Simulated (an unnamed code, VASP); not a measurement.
# C in VASP and in the unnamed code

```xyz
2
Lattice="0.0000 1.7655 1.7655 1.7655 0.0000 1.7655 1.7655 1.7655 0.0000" Properties=species:S:1:pos:R:3 pbc="T T T"
C     1.7655    1.7655    1.7655
C     2.6482    2.6482    2.6482
```

Alike in both runs: functional LDA; k mesh 10 × 10 × 10; occupations gaussian, width 0.1 eV; no spin polarisation.

The unnamed code relaxed the structure, and its values are those at the end. VASP's run is a single point on that final structure, the one shown.

```csv
,VASP,unnamed code
version,VASP 6.6.1,unnamed code
potentials or method,"VASP PAW LDA potentials, release 64 (C_h), cutoff 910 eV","scalar-relativistic, plane waves, PAW"
valence electrons in the cell,8,8
```

|  | VASP | unnamed code | unnamed code less VASP |
| --- | --- | --- | --- |
| gap on the k mesh at the Fermi level (eV) | 4.21 | 4.22 | +0.009 |
| least direct gap on the mesh (eV) | 5.63 | 5.63 | -0.002 |

LDA's correlation is that of Perdew and Zunger in VASP and of Perdew and Wang (1992) in the unnamed code.

Noted on VASP's run: the cutoff is short for stress, so the pressure is rough.

How long it took:

|  | VASP | unnamed code |
| --- | --- | --- |
| wall time | not given | 2 s |
| run on | 1 core | 2 threads |
| processor | Intel Xeon Platinum 8259CL (Skylake/Cascade Lake) | AMD EPYC 7R43 (Zen 3) |
| launch command | `mpirun -np 1 vasp_std > vasp.out` | `dft run input.yaml --threads 2 --pin off --max-ram 6144MiB --backend cpu --events-out ev --progress --plain --runs-dir out` |

Each run was timed once on a host shared with other jobs, which can slow it. The unnamed code's time covers its whole relaxation, of 4 steps. The unnamed code was a development build.
